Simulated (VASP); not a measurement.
# KCl (Fm-3m) in VASP: single point with LDA

Aim: the single point of KCl with LDA.

Program: VASP 6.6.1. These are calculated values, not measurements. Logs are shortened: lines on timing, memory, paths and dates and some standing lists are left out, and cuts for length are marked.

## 1. The cell of the first run

The structure is cubic, space group Fm-3m (No. 225). Conventional cell: a = 6.076 Å, b = 6.076 Å, c = 6.076 Å, α = 90.00°, β = 90.00°, γ = 90.00°. Within 4.0 Å of K (site symmetry m-3m) lie 6 Cl at 3.04 Å. Within 4.0 Å of Cl (site symmetry m-3m) lie 6 K at 3.04 Å.

## 2. Single point, LDA

The input, INCAR:

```
ALGO = Normal ; EDIFF = 1E-6
ENCUT = 500 ; GGA = CA
GGA_COMPAT = False ; ISIF = 2
ISMEAR = 0 ; LASPH = True
LCHARG = False ; LREAL = False
LWAVE = False ; NBANDS = 15
NELM = 120 ; PREC = Accurate
SIGMA = 0.02
```

The input, KPOINTS:

```
k-points
0
Gamma
  6 6 6
```

The input, POSCAR:

```
KCl
1.0
    0.0000000000      3.0382222732      3.0382222732
    3.0382222732      0.0000000000      3.0382222732
    3.0382222732      3.0382222732      0.0000000000
K Cl
1 1
Direct
    0.0000000000      0.0000000000      0.0000000000
    0.5000000000      0.5000000000      0.5000000000
```

Potentials or basis: VASP PAW LDA potentials, release 64 (K_sv, Cl).

On the command line:

```
$ cat potpaw_LDA.64/K_sv/POTCAR potpaw_LDA.64/Cl/POTCAR > POTCAR
$ mpirun -np 1 vasp_std > vasp.out
```

OUTCAR:

```text
EDIFF = 1E-6
   ENCUT = 500
   GGA = CA
   ISIF = 2
   ISMEAR = 0
   LASPH = True
   LREAL = False
   NELM = 120
   PREC = Accurate

 ion  position               nearest neighbor table
   1  0.000  0.000  0.000-   2 3.04   2 3.04   2 3.04   2 3.04   2 3.04   2 3.04
   2  0.500  0.500  0.500-   1 3.04   1 3.04   1 3.04   1 3.04   1 3.04   1 3.04

  LATTYP: Found a face centered cubic cell.
 ALAT       =     6.0764445464

  Lattice vectors:

 A1 = (   0.0000000000,   3.0382222732,   3.0382222732)
 A2 = (   3.0382222732,   0.0000000000,   3.0382222732)
 A3 = (   3.0382222732,   3.0382222732,   0.0000000000)

Analysis of symmetry for initial positions (statically):
=====================================================================
 Subroutine PRICEL returns:
 Original cell was already a primitive cell.

 Routine SETGRP: Setting up the symmetry group for a
 face centered cubic supercell.

 Subroutine GETGRP returns: Found 48 space group operations
 (whereof 48 operations were pure point group operations)
 out of a pool of 48 trial point group operations.

The static configuration has the point symmetry O_h .

Analysis of symmetry for dynamics (positions and initial velocities):
=====================================================================
 Subroutine PRICEL returns:
 Original cell was already a primitive cell.

 Routine SETGRP: Setting up the symmetry group for a
 face centered cubic supercell.

 Subroutine GETGRP returns: Found 48 space group operations
 (whereof 48 operations were pure point group operations)
 out of a pool of 48 trial point group operations.

The dynamic configuration has the point symmetry O_h .

 Subroutine INISYM returns: Found 48 space group operations
 (whereof 48 operations are pure point group operations),
 and found     1 'primitive' translations

----------------------------------------------------------------------------------------

                                     Primitive cell

  volume of cell :      56.0904

  direct lattice vectors                    reciprocal lattice vectors
     0.000000000  3.038222273  3.038222273    -0.164569921  0.164569921  0.164569921
     3.038222273  0.000000000  3.038222273     0.164569921 -0.164569921  0.164569921
     3.038222273  3.038222273  0.000000000     0.164569921  0.164569921 -0.164569921

  length of vectors
     4.296695144  4.296695144  4.296695144     0.285043465  0.285043465  0.285043465

  position of ions in fractional coordinates (direct lattice)
     0.000000000  0.000000000  0.000000000
     0.500000000  0.500000000  0.500000000

  ion indices of the primitive-cell ions
   primitive index   ion index
                 1           1
                 2           2

----------------------------------------------------------------------------------------

 KPOINTS: k-points

Automatic generation of k-mesh.
 Grid dimensions read from file:
 generate k-points for:    6    6    6

 Generating k-lattice:

  Cartesian coordinates                     Fractional coordinates (reciprocal lattice)
    -0.027428320  0.027428320  0.027428320     0.166666667  0.000000000  0.000000000
     0.027428320 -0.027428320  0.027428320     0.000000000  0.166666667  0.000000000
     0.027428320  0.027428320 -0.027428320     0.000000000  0.000000000  0.166666667

  Length of vectors
     0.047507244  0.047507244  0.047507244

  Shift w.r.t. Gamma in fractional coordinates (k-lattice)
     0.000000000  0.000000000  0.000000000

 Subroutine IBZKPT returns following result:
 ===========================================

 Found     16 irreducible k-points:

 Following reciprocal coordinates:
            Coordinates               Weight
  0.000000  0.000000  0.000000      1.000000
  0.166667  0.000000  0.000000      8.000000
  0.333333  0.000000  0.000000      8.000000
  0.500000  0.000000  0.000000      4.000000
  0.166667  0.166667  0.000000      6.000000
  0.333333  0.166667  0.000000     24.000000
[... 8 lines left out ...]
 -0.333333  0.333333  0.166667     24.000000
 -0.333333  0.500000  0.166667     12.000000
   k-points           NKPTS =     16   k-points in BZ     NKDIM =     16   number of bands    NBANDS=     15
   number of dos      NEDOS =    301   number of ions     NIONS =      2
   total plane-waves  NPLWV =  32768
   dimension x,y,z NGX =    32 NGY =   32 NGZ =   32
   dimension x,y,z NGXF=    64 NGYF=   64 NGZF=   64
   ions per type =               1   1
   NGX,Y,Z   is equivalent  to a cutoff of  12.38, 12.38, 12.38 a.u.
   NGXF,Y,Z  is equivalent  to a cutoff of  24.76, 24.76, 24.76 a.u.
 SYSTEM =  unknown system
   PREC   = accura    normal or accurate (medium, high low for compatibility)
   ISTART =      0    job   : 0-new  1-cont  2-samecut
   ICHARG =      2    charge: 1-file 2-atom 10-const
   ISPIN  =      1    spin polarized calculation?
   LNONCOLLINEAR =      F non collinear calculations
   LSORBIT =      F    spin-orbit coupling
   LASPH  =      T    aspherical Exc in radial PAW
   ENCUT  =  500.0 eV  36.75 Ry    6.06 a.u.   7.83  7.83  7.83*2*pi/ulx,y,z
   NELM   =    120;   NELMIN=  2; NELMDL= -5     # of ELM steps
   EDIFF  = 0.1E-05   stopping-criterion for ELM
   LREAL  =      F    real-space projection
   EDIFFG = 0.1E-04   stopping-criterion for IOM
   NSW    =      0    number of steps for IOM
   IBRION =     -1    ionic relax: 0-MD 1-quasi-New 2-CG
   NFREE  =      0    steps in history (QN), initial steepest desc. (CG)
   ISIF   =      2    stress and relaxation
   ISYM   =      2    0-nonsym 1-usesym 2-fastsym
   POTIM  = 0.5000    time-step for ionic-motion
   TEBEG  =    0.0;   TEEND  =   0.0 temperature during run
   PSTRESS=    0.0 pullay stress
   NELECT =      16.0000    total number of electrons
   NUPDOWN=      -1.0000    fix difference up-down
   EMIN   =  10.00;   EMAX   =-10.00  energy-range for DOS
   EFERMI =   0.00;   METHOD = LEGACY
   ISMEAR =     0;   SIGMA  =   0.02  broadening in eV -4-tet -1-fermi 0-gaus
   EFERMI_NEDOS =   21; number of points for ismear=-14 and -15
   IALGO  =     38    algorithm
   IMIX   =      4    mixing-type and parameters
     AMIX     =   0.40;   BMIX     =  1.00
     AMIX_MAG =   1.60;   BMIX_MAG =  1.00
  volume/ion in A,a.u.               =      28.05       189.26
  Fermi-wavevector in a.u.,A,eV,Ry     =   1.077669  2.036499 15.801397  1.161370
  Thomas-Fermi vector in A             =   2.213587
   LORBIT       =      0    0 simple, 1 ext, 2 COOP (PROOUT), +10 PAW based schemes
   GGA     = CA    functional components
   LHFCALC =     F    Hartree Fock is set to
   AEXX    =    0.0000 exact exchange contribution
   IVDW    =     0    specifies the selected vdW correction
   LEPSILON=     F    determine dielectric tensor
   LRPA    =     F    only Hartree local field effects (RPA)
 non-spin polarized calculation
 Gauss-broadening in eV      SIGMA  =   0.02
  energy-cutoff  :      500.00
  volume of cell :       56.09
 maximum number of plane-waves:      1435
   NGX = 15   NGY = 15   NGZ = 15

 number of electron      16.0000000 magnetization

 Free energy of the ion-electron system (eV)
  ---------------------------------------------------
  ext. energy  EPLUGINS =         0.00000000
  ---------------------------------------------------
  free energy    TOTEN  =        -7.40756695 eV

  energy without entropy =       -7.40756695  energy(sigma->0) =       -7.40756695

 E-fermi :  -1.4694     XC(G=0):  -8.5527

 val. band max:       -1.6227412519   @ k =   0.0000   0.0000   0.0000
 cond. band min:       3.4923442054   @ k =   0.0000   0.0000   0.0000
 fundamental gap:      5.1150854572
 Fermi energy:        -1.4694015454

 k-point     1 :       0.0000    0.0000    0.0000
  band No.  band energies     occupation
      1     -28.2264      2.00000
      2     -13.7826      2.00000
      3     -11.9262      2.00000
      4     -11.9262      2.00000
      5     -11.9262      2.00000
      6      -1.6227      2.00000
      7      -1.6227      2.00000
      8      -1.6227      2.00000
      9       3.4923      0.00000
     10       6.4874      0.00000
     11       6.4874      0.00000
     12       6.4874      0.00000
     13       7.4886      0.00000
     14       7.4886      0.00000
     15      11.1924      0.00000

 k-point     2 :       0.1667    0.0000    0.0000
  band No.  band energies     occupation
      1     -28.2213      2.00000
      2     -13.8521      2.00000
      3     -11.9296      2.00000
      4     -11.9296      2.00000
      5     -11.8386      2.00000
      6      -2.0304      2.00000
      7      -1.7421      2.00000
      8      -1.7421      2.00000
      9       4.2111      0.00000
     10       6.3138      0.00000
     11       6.8758      0.00000
     12       6.8758      0.00000
     13       7.9374      0.00000
     14       7.9374      0.00000
     15      12.3014      0.00000

 k-point     3 :       0.3333    0.0000    0.0000
  band No.  band energies     occupation
      1     -28.2110      2.00000
      2     -13.9763      2.00000
      3     -11.9362      2.00000
      4     -11.9362      2.00000
      5     -11.6767      2.00000
      6      -2.6826      2.00000
      7      -1.9641      2.00000
      8      -1.9641      2.00000
      9       5.4311      0.00000
     10       6.5478      0.00000
     11       7.9356      0.00000
     12       7.9356      0.00000
     13       9.0575      0.00000
     14       9.0575      0.00000
     15      11.6408      0.00000
[... 199 lines left out ...]
 k-point    15 :      -0.3333    0.3333    0.1667
  band No.  band energies     occupation
      1     -28.2014      2.00000
      2     -13.8500      2.00000
      3     -12.0529      2.00000
      4     -12.0235      2.00000
      5     -11.7729      2.00000
      6      -2.5127      2.00000
      7      -2.1555      2.00000
      8      -2.0755      2.00000
      9       6.1540      0.00000
     10       6.4097      0.00000
     11       8.2966      0.00000
     12       8.5561      0.00000
     13       9.7340      0.00000
     14      10.5248      0.00000
     15      10.5313      0.00000

 k-point    16 :      -0.3333    0.5000    0.1667
  band No.  band energies     occupation
      1     -28.2000      2.00000
      2     -13.7476      2.00000
      3     -12.1258      2.00000
      4     -12.0535      2.00000
      5     -11.8549      2.00000
      6      -2.2932      2.00000
      7      -2.1643      2.00000
      8      -2.0458      2.00000
      9       5.2774      0.00000
     10       7.2521      0.00000
     11       7.6181      0.00000
     12       8.7322      0.00000
     13       9.4842      0.00000
     14      10.3172      0.00000
     15      11.0075      0.00000

------------------------ aborting loop because EDIFF is reached ----------------------------------------

  FORCE on cell =-STRESS in cart. coord.  units (eV):
  Direction    XX          YY          ZZ          XY          YZ          ZX
  --------------------------------------------------------------------------------------
  -------------------------------------------------------------------------------------
  Total        0.0298505      0.0298505      0.0298505      0.0000000     -0.0000000      0.0000000
  in kB        0.8526554      0.8526554      0.8526554      0.0000000     -0.0000000      0.0000000
  external PRESSURE =       0.8526554 kB  Pullay stress =       0.0000000 kB

 VOLUME and BASIS-vectors are now :
 -----------------------------------------------------------------------------
  energy-cutoff  :      500.00
  volume of cell :       56.09
      direct lattice vectors                 reciprocal lattice vectors
     0.000000000  3.038222273  3.038222273    -0.164569921  0.164569921  0.164569921
     3.038222273  0.000000000  3.038222273     0.164569921 -0.164569921  0.164569921
     3.038222273  3.038222273  0.000000000     0.164569921  0.164569921 -0.164569921

 POSITION                                       TOTAL-FORCE (eV/Angst)
 -----------------------------------------------------------------------------------
      0.00000      0.00000      0.00000        -0.000000      0.000000     -0.000000
      3.03822      3.03822      3.03822         0.000000     -0.000000      0.000000
 -----------------------------------------------------------------------------------
    total drift:                                0.000000     -0.000000     -0.000000

  FREE ENERGIE OF THE ION-ELECTRON SYSTEM (eV)
  ---------------------------------------------------
  free  energy   TOTEN  =        -7.4075669537 eV

  energy  without entropy=       -7.4075669537  energy(sigma->0) =       -7.40756695
```

Wall time 7.4 s (1 thread of Intel Xeon 8481C, shared host); peak memory 0.15 GiB.

What came out:

```
Free energy            : -7.4076 eV
Pressure               : 0.1 GPa
Band gap on the k mesh : 5.12 eV
```
